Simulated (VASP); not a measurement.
Here is a VASP 6.6.1 calculation.

Contents of INCAR:

```
PREC = Accurate
ENCUT = 520
EDIFF = 1E-7
ISMEAR = 0
SIGMA = 0.05
LREAL = False
LASPH = True
NELM = 80
ALGO = Normal
ISIF = 2
LWAVE = False
LCHARG = False
GGA = PE
NBANDS = 30
```

KPOINTS

```
regular mesh
0
Gamma
  6 6 6
```

The input POSCAR:

```
CsPbCl3
1.0
    5.2687000000      0.0000000000      0.0000000000
    0.0000000000      5.9413000000      0.0000000000
    0.0000000000      0.0000000000      5.6050000000
Cs Pb Cl
1 1 3
Direct
    0.0000000000      0.0000000000      0.0000000000
    0.5000000000      0.5000000000      0.5000000000
    0.0000000000      0.5000000000      0.5000000000
    0.5000000000      0.0000000000      0.5000000000
    0.5000000000      0.5000000000      0.0000000000
```

Potentials or basis: VASP PAW PBE potentials, release 64 (Cs_sv, Pb_d, Cl).

Run with:

```sh
$ cat potpaw_PBE.64/Cs_sv/POTCAR potpaw_PBE.64/Pb_d/POTCAR potpaw_PBE.64/Cl/POTCAR > POTCAR
$ mpirun -np 1 vasp_std > vasp.out
```

(1) Estimate the band gap on the k mesh.

(2) Estimate the pressure.

## Answers

(1) 1.35 eV.

(2) 2.5 GPa.

Caveat: the cell differs from its parent crystal (strain -0.0600 x Voigt [1, -1, 0, 0, 0, 0]); the stress differs along the axes, from -1 to 6 GPa; spin-orbit coupling is left out, which moves the levels of the heavy elements.

Run time: the PBE single point behind this (5 atoms in its input) needed 2.2 min of wall time on one MPI rank of Intel Xeon 6975P-C (Granite Rapids). The host was shared with other jobs, which can slow a run.
